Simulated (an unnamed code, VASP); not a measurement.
**SiS2 in VASP and in the unnamed code**

```
Si S
1.0
     1.70699    0.98553    5.82956
    -1.70699    0.98553    5.82956
     0.00000   -1.97107    5.82956
Si S
1 2
Direct
  0.99994 0.99994 0.99994
  0.41659 0.41659 0.41659
  0.25014 0.25014 0.25014
```

Change from the starting cell: epitaxial_xy strain +5.8%.

Alike in both runs: task single point; functional PBE; k mesh 10 × 10 × 10; occupations fermi-dirac, width 0.02 eV; no spin polarisation.

|  | VASP | unnamed code |
| --- | --- | --- |
| version | VASP 6.6.1 | unnamed code |
| potentials or method | VASP PAW PBE potentials, release 64 (Si, S) | plane waves, PAW |
| plane-wave cutoff (eV) | 520 | 420 |
| valence electrons in the cell | 16 | 16 |

|  | VASP | unnamed code | unnamed code less VASP |
| --- | --- | --- | --- |
| pressure (GPa) | -6.2 | -6.0 | +0.16 |
| traceless stress, the component that is largest in VASP (GPa) | 7.97 | 8.00 | +0.029 |
| rms of the force components (eV/Å) | 0.040 | 0.050 | +0.0098 |

Atom by atom the forces differ by 0.010 eV/Å (rms over components).
